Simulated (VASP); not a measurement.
Input of a VASP 6.6.1 run:

Contents of INCAR:

```
PREC     = Accurate       # precision mode
ENCUT    = 520            # plane-wave cutoff, eV
EDIFF    = 1E-6           # SCF threshold, eV
ISMEAR   = 0              # smearing method
SIGMA    = 0.05           # smearing width, eV
LREAL    = Auto         
LASPH    = True           # aspherical terms in the spheres
NELM     = 60             # most SCF steps
ALGO     = Normal         # electronic algorithm
ISIF     = 2              # what is computed and relaxed
LWAVE    = False          # write WAVECAR
LCHARG   = False          # write CHGCAR
LDIPOL   = True         
IDIPOL   = 3            
DIPOL    = 0.5 0.5 0.303
GGA      = PE             # functional
NBANDS   = 72             # bands
```

KPOINTS

```
Automatic mesh
0
Gamma
  6 6 1
```

Contents of POSCAR:

```
C25O
1.0
    5.0509324483      0.0000000000      0.0000000000
   -2.5254662241      4.3742358130      0.0000000000
    0.0000000000      0.0000000000     24.3675695640
C O
25 1
Direct
    0.1666666667      0.3333333333      0.1641526041
    0.1666666667      0.8333333333      0.1641526041
    0.6666666667      0.3333333333      0.1641526041
    0.6666666667      0.8333333333      0.1641526041
    0.0000000000      0.0000000000      0.1853081253
    0.0000000000      0.5000000000      0.1853081253
    0.5000000000      0.0000000000      0.1853081253
    0.5000000000      0.5000000000      0.1853081253
    0.0000000000      0.0000000000      0.2487746889
    0.0000000000      0.5000000000      0.2487746889
    0.5000000000      0.0000000000      0.2487746889
    0.5000000000      0.5000000000      0.2487746889
    0.3333333333      0.1666666667      0.2625971826
    0.3333333333      0.6666666667      0.2625971826
    0.8333333333      0.1666666667      0.2625971826
    0.8333333333      0.6666666667      0.2625971826
    0.3333333333      0.1666666667      0.4254554106
    0.3333333333      0.6666666667      0.4254554106
    0.8333333333      0.1666666667      0.4254554106
    0.8333333333      0.6666666667      0.4254554106
    0.1666666667      0.3333333333      0.4254658856
    0.1666666667      0.8333333333      0.4254658856
    0.6666666667      0.3333333333      0.4254658856
    0.6666666667      0.8333333333      0.4254658856
    0.6666666667      0.8333333333      0.4898957827
    0.6666666667      0.8333333333      0.5375000379
```

Potentials or basis: VASP PAW PBE potentials, release 64 (C, O).

Command:

```sh
$ cat potpaw_PBE.64/C/POTCAR potpaw_PBE.64/O/POTCAR > POTCAR
$ mpirun -np 1 vasp_std > vasp.out
```

Estimate the band gap on the k mesh.

zero (bands 53 and 54 overlap by 0.07 eV).

What does it give for the largest force?

7.792 eV/Å.

Forces in eV/Å, atoms in the order of the input:
```
C   -0.010  0.006  3.574
C    0.000 -0.012  3.574
C    0.010  0.006  3.574
C    0.000  0.000  3.590
C    0.005  0.003 -7.763
C    0.000  0.000 -7.792
C   -0.005  0.003 -7.763
C    0.000 -0.006 -7.763
C    0.010  0.006  4.133
C    0.000  0.000  4.175
C   -0.010  0.006  4.133
C    0.000 -0.012  4.133
C    0.000  0.000  0.048
C   -0.014 -0.008  0.068
C    0.000  0.016  0.068
C    0.014 -0.008  0.068
C    0.000  0.000  0.121
C   -2.849 -1.645 -1.230
C    0.000  3.290 -1.230
C    2.849 -1.645 -1.230
C    0.016 -0.009 -0.205
C    0.000  0.019 -0.205
C   -0.016 -0.009 -0.205
C    0.000  0.000  3.682
C    0.000  0.000 -0.798
O    0.000  0.000  1.248
```

Cost: the PBE single point behind this (26 atoms in its input) took 13 min of wall time on one MPI rank of Intel Xeon Platinum 8488C (Sapphire Rapids). The host was shared with other jobs, which can slow a run.
